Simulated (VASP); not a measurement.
# TaN (P6_3mc) in VASP: further runs, part 2 of 2

VASP 6.6.1. Earlier steps stand in the parts before.

### 3 Single point, r2SCAN

This run uses another cell than the first one, of 12.48 Å³/atom.

The input, POSCAR:

```
TaN
1.0
    3.0858235301      0.0000000000      0.0000000000
   -1.5429117650      2.6724015686      0.0000000000
    0.0000000000      0.0000000000      6.0558480119
Ta N
2 2
Direct
    0.3333333333      0.6666666667      0.0318289877
    0.6666666667      0.3333333333      0.5318289877
    0.3333333333      0.6666666667      0.3531710123
    0.6666666667      0.3333333333      0.8531710123
```

The input, INCAR.step1:

```
ALGO = Normal
EDIFF = 1E-5
ENCUT = 770
GGA = PE
GGA_COMPAT = F
ISMEAR = -1
LASPH = T
LCHARG = F
LREAL = F
LWAVE = T
NBANDS = 26
NELM = 120
PREC = Accurate
SIGMA = 0.05
```

The input, INCAR.step2:

```
ALGO = Normal
EDIFF = 1E-6
ENCUT = 770
GGA_COMPAT = F
ISIF = 2
ISMEAR = -1
ISTART = 1
LASPH = T
LCHARG = F
LMIXTAU = T
LREAL = F
LWAVE = F
METAGGA = R2SCAN
NBANDS = 26
NELM = 120
PREC = Accurate
SIGMA = 0.05
```

The input, KPOINTS:

```
k-points
0
Gamma
  10 10 6
```

Potentials or basis: VASP PAW PBE potentials, release 64 (Ta_sv_GW, N).

Run with:

```sh
> cat potpaw_PBE.64/Ta_sv_GW/POTCAR potpaw_PBE.64/N/POTCAR > POTCAR
> cp INCAR.step1 INCAR
> mpirun -np 1 vasp_std > vasp.out
> cp INCAR.step2 INCAR
> mpirun -np 1 vasp_std > vasp.out
```

OUTCAR:

```text
EDIFF = 1E-6
   ENCUT = 770
   ISIF = 2
   ISMEAR = -1
   ISTART = 1
   LASPH = T
   LREAL = F
   METAGGA = R2SCAN
   NELM = 120
   PREC = Accurate

 ion  position               nearest neighbor table
   1  0.333  0.667  0.032-   3 1.95   4 2.08   4 2.08   4 2.08
   2  0.667  0.333  0.532-   4 1.95   3 2.08   3 2.08   3 2.08
   3  0.333  0.667  0.353-   1 1.95   2 2.08   2 2.08   2 2.08
   4  0.667  0.333  0.853-   2 1.95   1 2.08   1 2.08   1 2.08

  LATTYP: Found a hexagonal cell.
[... 896 lines left out ...]
  FORCE on cell =-STRESS in cart. coord.  units (eV):
  Direction    XX          YY          ZZ          XY          YZ          ZX
  --------------------------------------------------------------------------------------
  -------------------------------------------------------------------------------------
  Total        3.1351559      3.1351559      3.3570074      0.0000000      0.0000000      0.0000000
  in kB      100.5823905    100.5823905    107.6998531      0.0000000      0.0000000      0.0000000
  external PRESSURE =     102.9548780 kB  Pullay stress =       0.0000000 kB

 VOLUME and BASIS-vectors are now :
 -----------------------------------------------------------------------------
  energy-cutoff  :      770.00
  volume of cell :       49.94
      direct lattice vectors                 reciprocal lattice vectors
     3.085823530  0.000000000  0.000000000     0.324062601  0.187097630  0.000000000
    -1.542911765  2.672401569  0.000000000     0.000000000  0.374195260  0.000000000
     0.000000000  0.000000000  6.055848012     0.000000000  0.000000000  0.165129640

 POSITION                                       TOTAL-FORCE (eV/Angst)
 -----------------------------------------------------------------------------------
     -0.00000      1.78160      0.19275         0.000000      0.000000     -0.031778
      1.54291      0.89080      3.22068        -0.000000      0.000000     -0.031778
     -0.00000      1.78160      2.13875         0.000000     -0.000000      0.031778
      1.54291      0.89080      5.16667         0.000000      0.000000      0.031778
 -----------------------------------------------------------------------------------
    total drift:                               -0.000001      0.000000      0.001981

  FREE ENERGIE OF THE ION-ELECTRON SYSTEM (eV)
  ---------------------------------------------------
  free  energy   TOTEN  =      -124.1218767035 eV

  energy  without entropy=     -124.1150484842  energy(sigma->0) =     -124.11846259
```

OUTCAR.step1:

```text
EDIFF = 1E-5
   ENCUT = 770
   GGA = PE
   ISMEAR = -1
   LASPH = T
[... 926 lines left out ...]
     -0.00000      1.78160      0.19275         0.000000     -0.000000     -0.170202
      1.54291      0.89080      3.22068        -0.000000      0.000000     -0.170202
     -0.00000      1.78160      2.13875        -0.000000      0.000000      0.170202
      1.54291      0.89080      5.16667         0.000000     -0.000000      0.170202
 -----------------------------------------------------------------------------------
    total drift:                               -0.000001      0.000000      0.001402

  FREE ENERGIE OF THE ION-ELECTRON SYSTEM (eV)
  ---------------------------------------------------
  free  energy   TOTEN  =       -48.3201187835 eV

  energy  without entropy=      -48.3133175751  energy(sigma->0) =      -48.31671818
```

OSZICAR.step1:

```text
N       E                     dE             d eps       ncg     rms          rms(c)
DAV:   1     0.378721086735E+03    0.37872E+03   -0.27226E+04  2912   0.188E+03
DAV:   2    -0.281011538972E+02   -0.40682E+03   -0.39553E+03  3638   0.479E+02
DAV:   3    -0.566612054621E+02   -0.28560E+02   -0.28328E+02  4094   0.131E+02
DAV:   4    -0.573260328193E+02   -0.66483E+00   -0.66432E+00  3810   0.182E+01
DAV:   5    -0.573368277014E+02   -0.10795E-01   -0.10790E-01  4120   0.240E+00    0.875E+01
DAV:   6    -0.486085838702E+02    0.87282E+01   -0.40424E+01  3952   0.374E+01    0.974E+01
DAV:   7    -0.486950433084E+02   -0.86459E-01   -0.18402E+00  3360   0.835E+00    0.719E+01
DAV:   8    -0.484438326742E+02    0.25121E+00   -0.21693E+00  3870   0.839E+00    0.422E+01
DAV:   9    -0.483208623774E+02    0.12297E+00   -0.38092E-01  3614   0.395E+00    0.268E+01
DAV:  10    -0.483324507407E+02   -0.11588E-01   -0.22968E-02  3718   0.133E+00    0.193E+01
DAV:  11    -0.483277762738E+02    0.46745E-02   -0.25957E-03  4004   0.362E-01    0.994E+00
DAV:  12    -0.483222414483E+02    0.55348E-02   -0.74961E-03  3980   0.505E-01    0.703E+00
DAV:  13    -0.483203263731E+02    0.19151E-02   -0.45067E-03  4020   0.416E-01    0.186E+00
DAV:  14    -0.483201844299E+02    0.14194E-03   -0.23165E-04  4060   0.102E-01    0.113E+00
DAV:  15    -0.483201215517E+02    0.62878E-04   -0.17889E-04  3996   0.869E-02    0.346E-01
DAV:  16    -0.483201187835E+02    0.27682E-05   -0.16018E-05  1976   0.274E-02
   1 F= -.48320119E+02 E0= -.48316718E+02  d E =-.680121E-02
```

It took 8.5 min on 1 thread of Intel Xeon Platinum 8375C at 2.90GHz (Ice Lake), shared host; peak memory 0.29 GiB.

What came out:

```
Free energy            : -124.1219 eV
Pressure               : 10.3 GPa
Largest force          : 0.032 eV/Å
Band gap on the k mesh : zero (bands 18 and 19 overlap by 0.22 eV)
```

Forces on the atoms (eV/Å):
```
Ta   0.000  0.000 -0.032
Ta   0.000  0.000 -0.032
N    0.000  0.000  0.032
N    0.000  0.000  0.032
```

Caveat: the cell stands under pressure; the PAW data sets were made with another functional, which shifts forces and pressure a little; spin-orbit coupling is left out, which moves the levels of the heavy elements.
